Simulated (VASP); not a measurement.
# ZnAg (P4/mmm) in VASP: notebook

ZnAg is run at these levels: LDA; tasks: single point.

All numbers are computed with VASP 6.6.1; they aren't measurements. Logs are shortened: lines on timing, memory, paths and dates and some standing lists are left out, and cuts for length are marked.

## (1) The cell of the first run

The structure is tetragonal, space group P4/mmm (No. 123). Conventional cell: a = 3.156 Å, b = 3.156 Å, c = 3.093 Å, α = 90.00°, β = 90.00°, γ = 90.00°. Zn (site symmetry 4/mmm) has 8 Ag at 2.72 Å and 6 Zn at 3.09 to 3.16 Å within 3.6 Å. Within 3.6 Å of Ag (site symmetry 4/mmm) lie 8 Zn at 2.72 Å and 6 Ag at 3.09 to 3.16 Å.

## (2) Single point, LDA (zz strain of -2 %)

File INCAR:

```
ALGO = Normal ; EDIFF = 1E-6
ENCUT = 520 ; GGA = CA
ISIF = 2 ; ISMEAR = -1
LASPH = T ; LCHARG = F
LREAL = F ; LWAVE = F
NBANDS = 18 ; NELM = 60
PREC = Accurate ; SIGMA = 0.03
```

File KPOINTS:

```
k-points
0
Gamma
  12 12 12
```

File POSCAR:

```
ZnAg
1.0
    3.1560000000      0.0000000000      0.0000000000
    0.0000000000      3.1560000000      0.0000000000
    0.0000000000      0.0000000000      3.0928800000
Zn Ag
1 1
Direct
    0.5000000000      0.5000000000      0.5000000000
    0.0000000000      0.0000000000      0.0000000000
```

Potentials or basis: VASP PAW LDA potentials, release 64 (Zn, Ag).

Command:

```sh
$ cat potpaw_LDA.64/Zn/POTCAR potpaw_LDA.64/Ag/POTCAR > POTCAR
$ mpirun -np 1 vasp_std > vasp.out
```

OUTCAR:

```text
EDIFF = 1E-6
   ENCUT = 520
   GGA = CA
   ISIF = 2
   ISMEAR = -1
   LASPH = T
   LREAL = F
   NELM = 60
   PREC = Accurate

 ion  position               nearest neighbor table
   1  0.500  0.500  0.500-   2 2.72   2 2.72   2 2.72   2 2.72   2 2.72   2 2.72   2 2.72   2 2.72

   2  0.000  0.000  0.000-   1 2.72   1 2.72   1 2.72   1 2.72   1 2.72   1 2.72   1 2.72   1 2.72

  LATTYP: Found a simple tetragonal cell.
 ALAT       =     3.1560000000
 C/A-ratio  =     0.9800000000

  Lattice vectors:

 A1 = (   3.1560000000,   0.0000000000,   0.0000000000)
 A2 = (   0.0000000000,   3.1560000000,   0.0000000000)
 A3 = (   0.0000000000,   0.0000000000,   3.0928800000)

Analysis of symmetry for initial positions (statically):
=====================================================================
 Subroutine PRICEL returns:
 Original cell was already a primitive cell.

 Routine SETGRP: Setting up the symmetry group for a
 simple tetragonal supercell.

 Subroutine GETGRP returns: Found 16 space group operations
 (whereof 16 operations were pure point group operations)
 out of a pool of 16 trial point group operations.

The static configuration has the point symmetry D_4h.

Analysis of symmetry for dynamics (positions and initial velocities):
=====================================================================
 Subroutine PRICEL returns:
 Original cell was already a primitive cell.

 Routine SETGRP: Setting up the symmetry group for a
 simple tetragonal supercell.

 Subroutine GETGRP returns: Found 16 space group operations
 (whereof 16 operations were pure point group operations)
 out of a pool of 16 trial point group operations.

The dynamic configuration has the point symmetry D_4h.

 Subroutine INISYM returns: Found 16 space group operations
 (whereof 16 operations are pure point group operations),
 and found     1 'primitive' translations

----------------------------------------------------------------------------------------

                                     Primitive cell

  volume of cell :      30.8061

  direct lattice vectors                    reciprocal lattice vectors
     3.156000000  0.000000000  0.000000000     0.316856781  0.000000000  0.000000000
     0.000000000  3.156000000  0.000000000     0.000000000  0.316856781  0.000000000
     0.000000000  0.000000000  3.092880000     0.000000000  0.000000000  0.323323246

  length of vectors
     3.156000000  3.156000000  3.092880000     0.316856781  0.316856781  0.323323246

  position of ions in fractional coordinates (direct lattice)
     0.500000000  0.500000000  0.500000000
     0.000000000  0.000000000  0.000000000

  ion indices of the primitive-cell ions
   primitive index   ion index
                 1           1
                 2           2

----------------------------------------------------------------------------------------

 KPOINTS: k-points

Automatic generation of k-mesh.
 Grid dimensions read from file:
 generate k-points for:   12   12   12

 Generating k-lattice:

  Cartesian coordinates                     Fractional coordinates (reciprocal lattice)
     0.026404732  0.000000000  0.000000000     0.083333333  0.000000000  0.000000000
     0.000000000  0.026404732  0.000000000     0.000000000  0.083333333  0.000000000
     0.000000000  0.000000000  0.026943604     0.000000000  0.000000000  0.083333333

  Length of vectors
     0.026404732  0.026404732  0.026943604

  Shift w.r.t. Gamma in fractional coordinates (k-lattice)
     0.000000000  0.000000000  0.000000000

 Subroutine IBZKPT returns following result:
 ===========================================

 Found    196 irreducible k-points:

 Following reciprocal coordinates:
            Coordinates               Weight
  0.000000  0.000000  0.000000      1.000000
  0.083333  0.000000  0.000000      4.000000
  0.166667  0.000000  0.000000      4.000000
  0.250000  0.000000  0.000000      4.000000
  0.333333  0.000000  0.000000      4.000000
  0.416667  0.000000  0.000000      4.000000
[... 16 lines left out ...]
  0.333333  0.333333  0.000000      4.000000
  0.416667  0.333333  0.000000      8.000000
 [... further k-points ...]
   k-points           NKPTS =    196   k-points in BZ     NKDIM =    196   number of bands    NBANDS=     18
   number of dos      NEDOS =    301   number of ions     NIONS =      2
   total plane-waves  NPLWV =  13824
   dimension x,y,z NGX =    24 NGY =   24 NGZ =   24
   dimension x,y,z NGXF=    48 NGYF=   48 NGZF=   48
   ions per type =               1   1
   NGX,Y,Z   is equivalent  to a cutoff of  12.64, 12.64, 12.90 a.u.
   NGXF,Y,Z  is equivalent  to a cutoff of  25.28, 25.28, 25.80 a.u.
 SYSTEM =  unknown system
   PREC   = accura    normal or accurate (medium, high low for compatibility)
   ISTART =      0    job   : 0-new  1-cont  2-samecut
   ICHARG =      2    charge: 1-file 2-atom 10-const
   ISPIN  =      1    spin polarized calculation?
   LNONCOLLINEAR =      F non collinear calculations
   LSORBIT =      F    spin-orbit coupling
   LASPH  =      T    aspherical Exc in radial PAW
   ENCUT  =  520.0 eV  38.22 Ry    6.18 a.u.   5.87  5.87  5.75*2*pi/ulx,y,z
   NELM   =     60;   NELMIN=  2; NELMDL= -5     # of ELM steps
   EDIFF  = 0.1E-05   stopping-criterion for ELM
   LREAL  =      F    real-space projection
   EDIFFG = 0.1E-04   stopping-criterion for IOM
   NSW    =      0    number of steps for IOM
   IBRION =     -1    ionic relax: 0-MD 1-quasi-New 2-CG
   NFREE  =      0    steps in history (QN), initial steepest desc. (CG)
   ISIF   =      2    stress and relaxation
   ISYM   =      2    0-nonsym 1-usesym 2-fastsym
   POTIM  = 0.5000    time-step for ionic-motion
   TEBEG  =    0.0;   TEEND  =   0.0 temperature during run
   PSTRESS=    0.0 pullay stress
   NELECT =      23.0000    total number of electrons
   NUPDOWN=      -1.0000    fix difference up-down
   EMIN   =  10.00;   EMAX   =-10.00  energy-range for DOS
   EFERMI =   0.00;   METHOD = LEGACY
   ISMEAR =    -1;   SIGMA  =   0.03  broadening in eV -4-tet -1-fermi 0-gaus
   EFERMI_NEDOS =   21; number of points for ismear=-14 and -15
   IALGO  =     38    algorithm
   IMIX   =      4    mixing-type and parameters
     AMIX     =   0.40;   BMIX     =  1.00
     AMIX_MAG =   1.60;   BMIX_MAG =  1.00
  volume/ion in A,a.u.               =      15.40       103.94
  Fermi-wavevector in a.u.,A,eV,Ry     =   1.485155  2.806536 30.010168  2.205685
  Thomas-Fermi vector in A             =   2.598602
   LORBIT       =      0    0 simple, 1 ext, 2 COOP (PROOUT), +10 PAW based schemes
   GGA     = CA    functional components
   LHFCALC =     F    Hartree Fock is set to
   AEXX    =    0.0000 exact exchange contribution
   IVDW    =     0    specifies the selected vdW correction
   LEPSILON=     F    determine dielectric tensor
   LRPA    =     F    only Hartree local field effects (RPA)
 non-spin polarized calculation
  energy-cutoff  :      520.00
  volume of cell :       30.81
 maximum number of plane-waves:       856
 NGX is ok and might be reduce to    24

 number of electron      22.9999996 magnetization

 Free energy of the ion-electron system (eV)
  ---------------------------------------------------
  ext. energy  EPLUGINS =         0.00000000
  ---------------------------------------------------
  free energy    TOTEN  =        -5.75840516 eV

  energy without entropy =       -5.75655481  energy(sigma->0) =       -5.75747999

 E-fermi :   6.3007     XC(G=0): -12.5327

 val. band max:        6.2896360380   @ k =   0.1667   0.0833   0.3333
 cond. band min:       6.3032397110   @ k =   0.3333   0.3333   0.0000
 fundamental gap:      0.0136036730
 Fermi energy:         6.3006838592

 k-point     1 :       0.0000    0.0000    0.0000
  band No.  band energies     occupation
      1      -3.2979      2.00000
      2      -1.7081      2.00000
      3      -1.7068      2.00000
      4      -1.1172      2.00000
      5      -1.0847      2.00000
      6      -1.0847      2.00000
[... 10 lines left out ...]
     17      17.9272      0.00000
     18      25.5962      0.00000

 k-point     2 :       0.0833    0.0000    0.0000
  band No.  band energies     occupation
      1      -3.1831      2.00000
      2      -1.6852      2.00000
      3      -1.6764      2.00000
      4      -1.1183      2.00000
      5      -1.0863      2.00000
      6      -1.0759      2.00000
[... 10 lines left out ...]
     17      18.3135      0.00000
     18      25.2451      0.00000

 k-point     3 :       0.1667    0.0000    0.0000
  band No.  band energies     occupation
      1      -2.8460      2.00000
      2      -1.6235      2.00000
      3      -1.5886      2.00000
      4      -1.1207      2.00000
      5      -1.0902      2.00000
      6      -1.0514      2.00000
[... 10 lines left out ...]
     17      20.4699      0.00000
     18      24.1616      0.00000

 k-point     4 :       0.2500    0.0000    0.0000
  band No.  band energies     occupation
      1      -2.3168      2.00000
      2      -1.5342      2.00000
      3      -1.4558      2.00000
      4      -1.1227      2.00000
      5      -1.0944      2.00000
      6      -1.0173      2.00000
[... 375 lines left out ...]
      4      -1.1764      2.00000
      5      -1.0512      2.00000
      6       0.0968      2.00000
[... 10 lines left out ...]
     17      19.6611      0.00000
     18      20.7728      0.00000

 k-point    23 :       0.3333    0.3333    0.0000
  band No.  band energies     occupation
      1      -1.6777      2.00000
      2      -1.5356      2.00000
      3      -1.2889      2.00000
      4      -1.1619      2.00000
      5      -1.0176      2.00000
      6      -0.1779      2.00000
[... 10 lines left out ...]
     17      21.0849      0.00000
     18      21.4213      0.00000

 k-point    24 :       0.4167    0.3333    0.0000
  band No.  band energies     occupation
      1      -1.6798      2.00000
      2      -1.6020      2.00000
      3      -1.3062      2.00000
      4      -1.2332      2.00000
      5      -0.9392      2.00000
      6      -0.0490      2.00000
[... 10 lines left out ...]
     17      20.5942      0.00000
     18      20.9487      0.00000

 [... further k-points ...]
[... 5 lines left out ...]
  --------------------------------------------------------------------------------------
  -------------------------------------------------------------------------------------
  Total       -1.1612651     -1.1612651     -1.0134613      0.0000000     -0.0000000      0.0000000
  in kB      -60.3955418    -60.3955418    -52.7085039      0.0000000     -0.0000000      0.0000000
  external PRESSURE =     -57.8331958 kB  Pullay stress =       0.0000000 kB

 VOLUME and BASIS-vectors are now :
 -----------------------------------------------------------------------------
  energy-cutoff  :      520.00
  volume of cell :       30.81
      direct lattice vectors                 reciprocal lattice vectors
     3.156000000  0.000000000  0.000000000     0.316856781  0.000000000  0.000000000
     0.000000000  3.156000000  0.000000000     0.000000000  0.316856781  0.000000000
     0.000000000  0.000000000  3.092880000     0.000000000  0.000000000  0.323323246

 POSITION                                       TOTAL-FORCE (eV/Angst)
 -----------------------------------------------------------------------------------
      1.57800      1.57800      1.54644         0.000000      0.000000      0.000000
      0.00000      0.00000      0.00000         0.000000      0.000000      0.000000
 -----------------------------------------------------------------------------------
    total drift:                                0.000000      0.000000     -0.000000

  FREE ENERGIE OF THE ION-ELECTRON SYSTEM (eV)
  ---------------------------------------------------
  free  energy   TOTEN  =        -5.7584051574 eV

  energy  without entropy=       -5.7565548135  energy(sigma->0) =       -5.75747999
```

Wall time 59 s (1 thread of Intel Xeon Platinum 8259CL at 2.50GHz (Skylake/Cascade Lake), shared host); peak memory 0.22 GiB.

What came out:

- Free energy: -5.7584 eV
- Pressure: -5.8 GPa
- Band gap on the k mesh: zero (an odd number of electrons rules out a gap without spin polarisation)

Levels at points of the mesh, in eV from the Fermi level:
| k point | band 9 | band 10 | band 11 | band 12 | band 13 | band 14 | band 15 | band 16 |
| --- | --- | --- | --- | --- | --- | --- | --- | --- |
| (0.00, 0.00, 0.00) | -4.33 | -4.30 | -4.30 | 5.16 | 5.16 | 5.77 | 10.35 | 11.22 |
| (0.50, 0.00, 0.00) | -5.19 | -5.09 | -4.44 | -2.67 | 10.40 | 10.90 | 11.08 | 11.30 |
| (0.50, 0.50, 0.00) | -4.49 | -3.98 | -1.71 | -1.71 | 1.39 | 2.14 | 11.13 | 13.65 |
| (0.00, 0.00, 0.50) | -5.20 | -5.11 | -4.48 | -2.45 | 10.57 | 10.57 | 11.06 | 11.47 |
| (0.50, 0.00, 0.50) | -4.51 | -3.92 | -1.62 | -1.57 | 1.56 | 2.37 | 10.69 | 13.23 |
| (0.50, 0.50, 0.50) | -3.94 | -3.87 | 1.67 | 4.13 | 4.20 | 4.20 | 4.73 | 4.93 |

Caveat: the cell differs from its parent crystal (zz strain of -2 %); the cell stands under tension.

[end of part 1 of 2]
